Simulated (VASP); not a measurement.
# C (P6_222) in VASP: single point with PBE

Aim: the single point of C with PBE.

Everything below comes from runs of VASP 6.6.1. Logs are shortened: lines on timing, memory, paths and dates and some standing lists are left out, and cuts for length are marked.

## (1) The cell of the first run

Symmetry: P6_222, No. 180, hexagonal system. Conventional cell: a = 2.605 Å, b = 2.605 Å, c = 2.800 Å, α = 90.00°, β = 90.00°, γ = 120.00°. C (site symmetry 222) has 4 C at 1.60 Å within 2.1 Å.

## (2) Single point, PBE

INCAR reads:

```
  ALGO = Normal
  EDIFF = 1E-6
  ENCUT = 600
  GGA = PE
  GGA_COMPAT = False
  ISIF = 2
  ISMEAR = 0
  LASPH = True
  LCHARG = False
  LREAL = False
  LWAVE = False
  NBANDS = 13
  NELM = 120
  PREC = Accurate
  SIGMA = 0.02
```

KPOINTS reads:

```
k-points
0
Gamma
  12 12 10
```

POSCAR reads:

```
C
1.0
    2.6053471725      0.0000000000      0.0000000000
   -1.3026735862      2.2562968371      0.0000000000
    0.0000000000      0.0000000000      2.8003546986
C
3
Direct
    0.5000000000      0.5000000000      0.3333333333
    0.5000000000      0.0000000000      0.0000000000
    0.0000000000      0.5000000000      0.6666666667
```

Potentials or basis: VASP PAW PBE potentials, release 64 (C).

Command:

```
> cat potpaw_PBE.64/C/POTCAR > POTCAR
> mpirun -np 1 vasp_std > vasp.out
```

OUTCAR:

```text
EDIFF = 1E-6
   ENCUT = 600
   GGA = PE
   ISIF = 2
   ISMEAR = 0
   LASPH = True
   LREAL = False
   NELM = 120
   PREC = Accurate

 ion  position               nearest neighbor table
   1  0.500  0.500  0.333-   2 1.60   2 1.60   3 1.60   3 1.60
   2  0.500  0.000  0.000-   1 1.60   1 1.60   3 1.60   3 1.60
   3  0.000  0.500  0.667-   2 1.60   2 1.60   1 1.60   1 1.60

  LATTYP: Found a hexagonal cell.
 ALAT       =     2.6053471725
 C/A-ratio  =     1.0748489599

  Lattice vectors:

 A1 = (   2.6053471725,   0.0000000000,   0.0000000000)
 A2 = (  -1.3026735862,   2.2562968371,   0.0000000000)
 A3 = (   0.0000000000,   0.0000000000,   2.8003546986)

Analysis of symmetry for initial positions (statically):
=====================================================================
 Subroutine PRICEL returns:
 Original cell was already a primitive cell.

 Routine SETGRP: Setting up the symmetry group for a
 hexagonal supercell.

 Subroutine GETGRP returns: Found 12 space group operations
 (whereof  4 operations were pure point group operations)
 out of a pool of 24 trial point group operations.

The static configuration has the point symmetry D_2 .
 The point group associated with its full space group is D_6 .

Analysis of symmetry for dynamics (positions and initial velocities):
=====================================================================
 Subroutine PRICEL returns:
 Original cell was already a primitive cell.

 Routine SETGRP: Setting up the symmetry group for a
 hexagonal supercell.

 Subroutine GETGRP returns: Found 12 space group operations
 (whereof  4 operations were pure point group operations)
 out of a pool of 24 trial point group operations.

The dynamic configuration has the point symmetry D_2 .
 The point group associated with its full space group is D_6 .

 Subroutine INISYM returns: Found 12 space group operations
 (whereof  4 operations are pure point group operations),
 and found     1 'primitive' translations

----------------------------------------------------------------------------------------

                                     Primitive cell

  volume of cell :      16.4617

  direct lattice vectors                    reciprocal lattice vectors
     2.605347173  0.000000000  0.000000000     0.383826006  0.221602048  0.000000000
    -1.302673586  2.256296837  0.000000000     0.000000000  0.443204096  0.000000000
     0.000000000  0.000000000  2.800354699     0.000000000  0.000000000  0.357097621

  length of vectors
     2.605347173  2.605347173  2.800354699     0.443204096  0.443204096  0.357097621

  position of ions in fractional coordinates (direct lattice)
     0.500000000  0.500000000  0.333333333
     0.500000000  0.000000000  0.000000000
     0.000000000  0.500000000  0.666666667

  ion indices of the primitive-cell ions
   primitive index   ion index
                 1           1
                 2           2
                 3           3

----------------------------------------------------------------------------------------

 KPOINTS: k-points

Automatic generation of k-mesh.
 Grid dimensions read from file:
 generate k-points for:   12   12   10

 Generating k-lattice:

  Cartesian coordinates                     Fractional coordinates (reciprocal lattice)
     0.031985501  0.018466837  0.000000000     0.083333333  0.000000000  0.000000000
     0.000000000  0.036933675  0.000000000     0.000000000  0.083333333  0.000000000
     0.000000000  0.000000000  0.035709762     0.000000000  0.000000000  0.100000000

  Length of vectors
     0.036933675  0.036933675  0.035709762

  Shift w.r.t. Gamma in fractional coordinates (k-lattice)
     0.000000000  0.000000000  0.000000000

 Subroutine IBZKPT returns following result:
 ===========================================

 Found    114 irreducible k-points:

 Following reciprocal coordinates:
            Coordinates               Weight
  0.000000  0.000000  0.000000      1.000000
  0.083333 -0.000000  0.000000      6.000000
  0.166667 -0.000000  0.000000      6.000000
  0.250000 -0.000000  0.000000      6.000000
  0.333333 -0.000000  0.000000      6.000000
  0.416667  0.000000  0.000000      6.000000
[... 16 lines left out ...]
  0.250000 -0.000000  0.100000     12.000000
  0.333333 -0.000000  0.100000     12.000000
 [... further k-points ...]
   k-points           NKPTS =    114   k-points in BZ     NKDIM =    114   number of bands    NBANDS=     13
   number of dos      NEDOS =    301   number of ions     NIONS =      3
   total plane-waves  NPLWV =  13824
   dimension x,y,z NGX =    24 NGY =   24 NGZ =   24
   dimension x,y,z NGXF=    48 NGYF=   48 NGZF=   48
   ions per type =               3
   NGX,Y,Z   is equivalent  to a cutoff of  15.31, 15.31, 14.25 a.u.
   NGXF,Y,Z  is equivalent  to a cutoff of  30.63, 30.63, 28.50 a.u.
 SYSTEM =  unknown system
   PREC   = accura    normal or accurate (medium, high low for compatibility)
   ISTART =      0    job   : 0-new  1-cont  2-samecut
   ICHARG =      2    charge: 1-file 2-atom 10-const
   ISPIN  =      1    spin polarized calculation?
   LNONCOLLINEAR =      F non collinear calculations
   LSORBIT =      F    spin-orbit coupling
   LASPH  =      T    aspherical Exc in radial PAW
   ENCUT  =  600.0 eV  44.10 Ry    6.64 a.u.   5.20  5.20  5.59*2*pi/ulx,y,z
   NELM   =    120;   NELMIN=  2; NELMDL= -5     # of ELM steps
   EDIFF  = 0.1E-05   stopping-criterion for ELM
   LREAL  =      F    real-space projection
   EDIFFG = 0.1E-04   stopping-criterion for IOM
   NSW    =      0    number of steps for IOM
   IBRION =     -1    ionic relax: 0-MD 1-quasi-New 2-CG
   NFREE  =      0    steps in history (QN), initial steepest desc. (CG)
   ISIF   =      2    stress and relaxation
   ISYM   =      2    0-nonsym 1-usesym 2-fastsym
   POTIM  = 0.5000    time-step for ionic-motion
   TEBEG  =    0.0;   TEEND  =   0.0 temperature during run
   PSTRESS=    0.0 pullay stress
   NELECT =      12.0000    total number of electrons
   NUPDOWN=      -1.0000    fix difference up-down
   EMIN   =  10.00;   EMAX   =-10.00  energy-range for DOS
   EFERMI =   0.00;   METHOD = LEGACY
   ISMEAR =     0;   SIGMA  =   0.02  broadening in eV -4-tet -1-fermi 0-gaus
   EFERMI_NEDOS =   21; number of points for ismear=-14 and -15
   IALGO  =     38    algorithm
   IMIX   =      4    mixing-type and parameters
     AMIX     =   0.40;   BMIX     =  1.00
     AMIX_MAG =   1.60;   BMIX_MAG =  1.00
  volume/ion in A,a.u.               =       5.49        37.03
  Fermi-wavevector in a.u.,A,eV,Ry     =   1.473365  2.784256 29.535579  2.170804
  Thomas-Fermi vector in A             =   2.588267
   LORBIT       =      0    0 simple, 1 ext, 2 COOP (PROOUT), +10 PAW based schemes
   GGA     = PE    functional components
   LHFCALC =     F    Hartree Fock is set to
   AEXX    =    0.0000 exact exchange contribution
   IVDW    =     0    specifies the selected vdW correction
   LEPSILON=     F    determine dielectric tensor
   LRPA    =     F    only Hartree local field effects (RPA)
 non-spin polarized calculation
 Gauss-broadening in eV      SIGMA  =   0.02
  energy-cutoff  :      600.00
  volume of cell :       16.46
 maximum number of plane-waves:       563
 NGX is ok and might be reduce to    24

 number of electron      12.0000000 magnetization

 Free energy of the ion-electron system (eV)
  ---------------------------------------------------
  ext. energy  EPLUGINS =         0.00000000
  ---------------------------------------------------
  free energy    TOTEN  =       -23.93635174 eV

  energy without entropy =      -23.93635174  energy(sigma->0) =      -23.93635174

 E-fermi :  11.0664     XC(G=0): -13.7045

 val. band max:       10.9443251679   @ k =   0.0000   0.0000   0.5000
 cond. band min:      12.8694919827   @ k =   0.5000  -0.0000   0.0000
 fundamental gap:      1.9251668148
 Fermi energy:        11.0663627285

 k-point     1 :       0.0000    0.0000    0.0000
  band No.  band energies     occupation
      1     -11.5179      2.00000
      2       2.9028      2.00000
      3       2.9028      2.00000
      4       4.3723      2.00000
      5       9.0712      2.00000
      6       9.0712      2.00000
      7      17.7652      0.00000
      8      17.7652      0.00000
      9      20.3193      0.00000
     10      20.6777      0.00000
     11      20.6777      0.00000
     12      21.8797      0.00000
     13      23.9602      0.00000

 k-point     2 :       0.0833   -0.0000    0.0000
  band No.  band energies     occupation
      1     -11.3558      2.00000
      2       2.9245      2.00000
      3       3.0254      2.00000
      4       4.0417      2.00000
      5       8.4142      2.00000
      6       8.8437      2.00000
      7      18.0516      0.00000
      8      18.5342      0.00000
      9      19.3388      0.00000
     10      20.3530      0.00000
     11      21.2819      0.00000
     12      21.6998      0.00000
     13      24.5962      0.00000

 k-point     3 :       0.1667   -0.0000    0.0000
  band No.  band energies     occupation
      1     -10.8717      2.00000
      2       2.3414      2.00000
      3       3.3819      2.00000
      4       3.6990      2.00000
      5       7.1704      2.00000
      6       8.2977      2.00000
      7      17.6697      0.00000
      8      18.8927      0.00000
      9      19.1438      0.00000
     10      20.5426      0.00000
     11      21.1163      0.00000
     12      22.0126      0.00000
     13      26.2207      0.00000
[... 305 lines left out ...]
 k-point    23 :       0.2500   -0.0000    0.1000
  band No.  band energies     occupation
      1      -9.9186      2.00000
      2       0.6659      2.00000
      3       1.7841      2.00000
      4       6.0112      2.00000
      5       6.2375      2.00000
      6       7.6902      2.00000
      7      15.2422      0.00000
      8      18.6855      0.00000
      9      19.0899      0.00000
     10      20.1953      0.00000
     11      22.5523      0.00000
     12      22.8223      0.00000
     13      28.3211      0.00000

 k-point    24 :       0.3333   -0.0000    0.1000
  band No.  band energies     occupation
      1      -8.8218      2.00000
      2      -1.3649      2.00000
      3       2.5305      2.00000
      4       5.5139      2.00000
      5       6.1828      2.00000
      6       7.0370      2.00000
      7      14.1490      0.00000
      8      17.5547      0.00000
      9      18.7730      0.00000
     10      19.6675      0.00000
     11      24.0768      0.00000
     12      24.4212      0.00000
     13      29.1216      0.00000

 [... further k-points ...]

------------------------ aborting loop because EDIFF is reached ----------------------------------------

  FORCE on cell =-STRESS in cart. coord.  units (eV):
  Direction    XX          YY          ZZ          XY          YZ          ZX
  --------------------------------------------------------------------------------------
  -------------------------------------------------------------------------------------
  Total       -0.0008551     -0.0008551      0.0087646     -0.0000000      0.0000000      0.0000000
  in kB       -0.0832264     -0.0832264      0.8530369     -0.0000000      0.0000000      0.0000000
  external PRESSURE =       0.2288613 kB  Pullay stress =       0.0000000 kB

 VOLUME and BASIS-vectors are now :
 -----------------------------------------------------------------------------
  energy-cutoff  :      600.00
  volume of cell :       16.46
      direct lattice vectors                 reciprocal lattice vectors
     2.605347173  0.000000000  0.000000000     0.383826006  0.221602048  0.000000000
    -1.302673586  2.256296837  0.000000000     0.000000000  0.443204096  0.000000000
     0.000000000  0.000000000  2.800354699     0.000000000  0.000000000  0.357097621

 POSITION                                       TOTAL-FORCE (eV/Angst)
 -----------------------------------------------------------------------------------
      0.65134      1.12815      0.93345        -0.000000     -0.000000      0.000000
      1.30267      0.00000      0.00000        -0.000000      0.000000     -0.000000
     -0.65134      1.12815      1.86690         0.000000      0.000000      0.000000
 -----------------------------------------------------------------------------------
    total drift:                               -0.000000      0.000000      0.000000

  FREE ENERGIE OF THE ION-ELECTRON SYSTEM (eV)
  ---------------------------------------------------
  free  energy   TOTEN  =       -23.9363517409 eV

  energy  without entropy=      -23.9363517409  energy(sigma->0) =      -23.93635174
```

Run time: 17 s. Hardware: 1 thread of Intel Xeon 8481C, shared host; peak memory 0.14 GiB.

Results:

| Quantity | Value |
| --- | --- |
| Free energy | -23.9364 eV |
| Pressure | 0.0 GPa |
| Band gap on the k mesh | 1.93 eV (least direct gap 4.64 eV) |

A k mesh can miss the band edges.
